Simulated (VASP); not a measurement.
# Cu (Fm-3m) in VASP: a series of runs

The runs below take Cu through single point, with PBE+D4, r2SCAN+D4, r2SCAN.

Everything below comes from runs of VASP 6.6.1. Logs are shortened: lines on timing, memory, paths and dates and some standing lists are left out, and cuts for length are marked.

## Step 1: The cell of the first run

It takes space group Fm-3m (No. 225, cubic). Conventional cell: a = 3.573 Å, b = 3.573 Å, c = 3.573 Å, α = 90.00°, β = 90.00°, γ = 90.00°. Cu (site symmetry m-3m) has 12 Cu at 2.53 Å within 3.3 Å.

## Step 2: Single point, PBE+D4

File INCAR:

```
SYSTEM = Cu
PREC = Accurate
ENCUT = 600
EDIFF = 1E-6
ISMEAR = 1
SIGMA = 0.1
LREAL = .FALSE.
LASPH = .TRUE.
NELM = 120
ALGO = Normal
ISIF = 2
LWAVE = .FALSE.
LCHARG = .FALSE.
GGA = PE
IVDW = 13
NBANDS = 12
GGA_COMPAT = .FALSE.
```

File KPOINTS:

```
regular mesh
0
G
  14 14 14
  0 0 0
```

File POSCAR:

```
Cu
1.0
    0.0000000000      1.7867060560      1.7867060560
    1.7867060560      0.0000000000      1.7867060560
    1.7867060560      1.7867060560      0.0000000000
Cu
1
Direct
    0.0000000000      0.0000000000      0.0000000000
```

Potentials or basis: VASP PAW PBE potentials, release 64 (Cu).

Launch:

```sh
cat potpaw_PBE.64/Cu/POTCAR > POTCAR
mpirun -np 1 vasp_std > vasp.out
```

OUTCAR:

```text
SYSTEM = Cu
   PREC = Accurate
   ENCUT = 600
   EDIFF = 1E-6
   ISMEAR = 1
   LREAL = .FALSE.
   LASPH = .TRUE.
   NELM = 120
   ISIF = 2
   GGA = PE
   IVDW = 13

 ion  position               nearest neighbor table
   1  0.000  0.000  0.000-

  LATTYP: Found a face centered cubic cell.
 ALAT       =     3.5734121120

  Lattice vectors:

 A1 = (   0.0000000000,   1.7867060560,   1.7867060560)
 A2 = (   1.7867060560,   0.0000000000,   1.7867060560)
 A3 = (   1.7867060560,   1.7867060560,   0.0000000000)

Analysis of symmetry for initial positions (statically):
=====================================================================
 Subroutine PRICEL returns:
 Original cell was already a primitive cell.

 Routine SETGRP: Setting up the symmetry group for a
 face centered cubic supercell.

 Subroutine GETGRP returns: Found 48 space group operations
 (whereof 48 operations were pure point group operations)
 out of a pool of 48 trial point group operations.

The static configuration has the point symmetry O_h .

Analysis of symmetry for dynamics (positions and initial velocities):
=====================================================================
 Subroutine PRICEL returns:
 Original cell was already a primitive cell.

 Routine SETGRP: Setting up the symmetry group for a
 face centered cubic supercell.

 Subroutine GETGRP returns: Found 48 space group operations
 (whereof 48 operations were pure point group operations)
 out of a pool of 48 trial point group operations.

The dynamic configuration has the point symmetry O_h .

 Subroutine INISYM returns: Found 48 space group operations
 (whereof 48 operations are pure point group operations),
 and found     1 'primitive' translations

----------------------------------------------------------------------------------------

                                     Primitive cell

  volume of cell :      11.4075

  direct lattice vectors                    reciprocal lattice vectors
     0.000000000  1.786706056  1.786706056    -0.279844577  0.279844577  0.279844577
     1.786706056  0.000000000  1.786706056     0.279844577 -0.279844577  0.279844577
     1.786706056  1.786706056  0.000000000     0.279844577  0.279844577 -0.279844577

  length of vectors
     2.526783936  2.526783936  2.526783936     0.484705025  0.484705025  0.484705025

  position of ions in fractional coordinates (direct lattice)
     0.000000000  0.000000000  0.000000000

  ion indices of the primitive-cell ions
   primitive index   ion index
                 1           1

----------------------------------------------------------------------------------------

 KPOINTS: regular mesh

[... 80 lines left out ...]
   EMIN   =  10.00;   EMAX   =-10.00  energy-range for DOS
   EFERMI =   0.00;   METHOD = LEGACY
   ISMEAR =     1;   SIGMA  =   0.10  broadening in eV -4-tet -1-fermi 0-gaus
   EFERMI_NEDOS =   21; number of points for ismear=-14 and -15
   IALGO  =     38    algorithm
   IMIX   =      4    mixing-type and parameters
     AMIX     =   0.40;   BMIX     =  1.00
     AMIX_MAG =   1.60;   BMIX_MAG =  1.00
  volume/ion in A,a.u.               =      11.41        76.98
  Fermi-wavevector in a.u.,A,eV,Ry     =   1.617370  3.056385 35.591270  2.615885
  Thomas-Fermi vector in A             =   2.711806
   LORBIT       =      0    0 simple, 1 ext, 2 COOP (PROOUT), +10 PAW based schemes
   GGA     = PE    functional components
   LHFCALC =     F    Hartree Fock is set to
   AEXX    =    0.0000 exact exchange contribution
   IVDW    =    13    specifies the selected vdW correction
   LEPSILON=     F    determine dielectric tensor
   LRPA    =     F    only Hartree local field effects (RPA)
 non-spin polarized calculation
 Methfessel and Paxton  Order N= 1 SIGMA  =   0.10
  energy-cutoff  :      600.00
  volume of cell :       11.41
 maximum number of plane-waves:       392
   NGX =  9   NGY =  9   NGZ =  9

 number of electron      11.0000013 magnetization

 Free energy of the ion-electron system (eV)
  ---------------------------------------------------
  ext. energy  EPLUGINS =         0.00000000
  ---------------------------------------------------
  free energy    TOTEN  =        -3.71359412 eV

  energy without entropy =       -3.71361760  energy(sigma->0) =       -3.71360195

 E-fermi :   7.9969     XC(G=0): -12.9282

 val. band max:        7.9178530327   @ k =   0.5000   0.2857   0.1429
 cond. band min:       8.0467910511   @ k =   0.5000   0.2143   0.0714
 fundamental gap:      0.1289380184
 Fermi energy:         7.9969358791

 k-point     1 :       0.0000    0.0000    0.0000
  band No.  band energies     occupation
      1      -1.5949      2.00000
      2       4.8923      2.00000
      3       4.8923      2.00000
      4       4.8923      2.00000
      5       5.7602      2.00000
      6       5.7602      2.00000
      7      30.8950      0.00000
      8      33.8121      0.00000
      9      33.8121      0.00000
     10      33.8121      0.00000
     11      36.3379      0.00000
     12      36.3379      0.00000
[... 331 lines left out ...]
 k-point    24 :       0.2857    0.1429    0.0000
  band No.  band energies     occupation
      1       0.9820      2.00000
      2       4.3471      2.00000
      3       5.0483      2.00000
      4       5.2877      2.00000
      5       5.7849      2.00000
      6       6.0526      2.00000
      7      21.8626      0.00000
      8      27.1944      0.00000
      9      28.4758      0.00000
     10      30.4672      0.00000
     11      35.1215      0.00000
     12      39.8283      0.00000

 [... further k-points ...]

------------------------ aborting loop because EDIFF is reached ----------------------------------------

  DFT-D4 for vdW energy calculation

  Edisp (eV):   -0.57886

  FORCE on cell =-STRESS in cart. coord.  units (eV):
  Direction    XX          YY          ZZ          XY          YZ          ZX
  --------------------------------------------------------------------------------------
  -------------------------------------------------------------------------------------
  Total       0.04592     0.04592     0.04592     0.00000    -0.00000     0.00000
  in kB       6.44913     6.44913     6.44913     0.00000    -0.00000     0.00000
  external pressure =        6.45 kB  Pullay stress =        0.00 kB

 VOLUME and BASIS-vectors are now :
 -----------------------------------------------------------------------------
  energy-cutoff  :      600.00
  volume of cell :       11.41
      direct lattice vectors                 reciprocal lattice vectors
     0.000000000  1.786706056  1.786706056    -0.279844577  0.279844577  0.279844577
     1.786706056  0.000000000  1.786706056     0.279844577 -0.279844577  0.279844577
     1.786706056  1.786706056  0.000000000     0.279844577  0.279844577 -0.279844577

 POSITION                                       TOTAL-FORCE (eV/Angst)
 -----------------------------------------------------------------------------------
      0.00000      0.00000      0.00000        -0.000000     -0.000000     -0.000000
 -----------------------------------------------------------------------------------
    total drift:                                0.000000      0.000000      0.000000

  FREE ENERGIE OF THE ION-ELECTRON SYSTEM (eV)
  ---------------------------------------------------
  free  energy   TOTEN  =        -4.2924503745 eV

  energy  without entropy=       -4.2924738542  energy(sigma->0) =       -4.29245820
```

OSZICAR:

```text
N       E                     dE             d eps       ncg     rms          rms(c)
DAV:   1     0.437682145770E+02    0.43768E+02   -0.59491E+03  2880   0.173E+03
DAV:   2    -0.323057309782E+01   -0.46999E+02   -0.42936E+02  2568   0.214E+02
DAV:   3    -0.461640551215E+01   -0.13858E+01   -0.13798E+01  2952   0.417E+01
DAV:   4    -0.462496311700E+01   -0.85576E-02   -0.85564E-02  2784   0.285E+00
DAV:   5    -0.462503786276E+01   -0.74746E-04   -0.74745E-04  3004   0.270E-01    0.770E+00
DAV:   6    -0.406258151705E+01    0.56246E+00   -0.13995E+01  2984   0.723E+01    0.367E+00
DAV:   7    -0.372710134424E+01    0.33548E+00   -0.21126E+00  2992   0.281E+01    0.603E-01
DAV:   8    -0.371509908706E+01    0.12002E-01   -0.42678E-03  2872   0.928E-01    0.291E-01
DAV:   9    -0.371359241900E+01    0.15067E-02   -0.91156E-03  3124   0.170E+00    0.288E-02
DAV:  10    -0.371359534616E+01   -0.29272E-05   -0.33689E-05  3700   0.946E-02    0.859E-03
DAV:  11    -0.371359403270E+01    0.13135E-05   -0.10987E-06  2112   0.205E-02    0.209E-04
DAV:  12    -0.371359412025E+01   -0.87558E-07   -0.60650E-08  1512   0.289E-03
   1 F= -.42924504E+01 E0= -.42924582E+01  d E =0.234796E-04
```

stdout:

```text
POSCAR found type information on POSCAR Cu
 POSCAR found :  1 types and       1 ions
 scaLAPACK will be used
 LDA part: xc-table for (Slater+PW92), standard interpolation
 POSCAR, INCAR and KPOINTS ok, starting setup
 FFT: planning ... GRIDC
 FFT: planning ... GRID_SOFT
 FFT: planning ... GRID
 WAVECAR not read
 entering main loop
```

Run time: 19 s. Hardware: 1 thread of Intel Xeon 8259CL, shared host; peak memory 0.14 GiB.

Results:

| Item | Value |
| --- | --- |
| Free energy | -4.2925 eV |
| Pressure | 0.6 GPa |
| Band gap on the k mesh | zero (an odd number of electrons rules out a gap without spin polarisation) |
| Dispersion energy per atom | -0.579 eV |

Levels at points of the mesh, in eV from the Fermi level:
```csv
k point,band 4,band 5,band 6,band 7,band 8,band 9
"(0.00, 0.00, 0.00)",-3.10,-2.24,-2.24,22.90,25.82,25.82
"(0.50, 0.00, 0.00)",-1.64,-1.64,-1.08,3.96,21.37,22.64
"(0.50, 0.50, 0.00)",-1.49,-1.49,1.50,7.39,13.38,13.38
```

(Continued in part 2 of 2.)

The gap in the log of VASP goes by the Fermi energy; the results here count the filled bands.